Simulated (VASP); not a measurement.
Here is a VASP 6.6.1 calculation.

File INCAR:

```
SYSTEM = BN
ALGO = Normal
EDIFF = 1E-6
ENCUT = 600
GGA = CA
GGA_COMPAT = .False.
ISIF = 2
ISMEAR = 0
LASPH = .True.
LCHARG = .False.
LREAL = .False.
LWAVE = .False.
NBANDS = 16
NELM = 120
PREC = Accurate
SIGMA = 0.02
```

The input KPOINTS:

```
k-points
0
Gamma
  10 6 10
  0 0 0
```

The input POSCAR:

```
BN
1.0
    2.5145731900      0.0000000000      0.0000000000
    0.0000000000      3.5561435088      0.0000000000
    0.0000000000      0.0000000000      2.5358727770
B N
2 2
Direct
    0.0000000000      0.0001529996      0.0000000000
    0.5000000000      0.5001529996      0.5000000000
    0.0000000000      0.2498470004      0.5000000000
    0.5000000000      0.7498470004      0.0000000000
```

Potentials or basis: VASP PAW LDA potentials, release 64 (B, N).

Run with:

```bash
$ cat potpaw_LDA.64/B/POTCAR potpaw_LDA.64/N/POTCAR > POTCAR
$ mpirun -np 1 vasp_std > vasp.out
```

Problem. What does it give for the pressure?

Solution. 5.8 GPa.

Problem. Estimate the band gap on the k mesh.

Solution. 4.31 eV.

Stress tensor (GPa, compression positive):
```
9.00 0.00 0.00
0.00 7.53 0.00
0.00 0.00 0.76
```

Caveat: the stress differs along the axes, from 1 to 9 GPa. A k mesh can miss the band edges.

Timing: the LDA single point behind this (4 atoms in its input) took 31 s on one MPI rank of Intel Xeon 8481C. The host was shared with other jobs, which can slow a run.
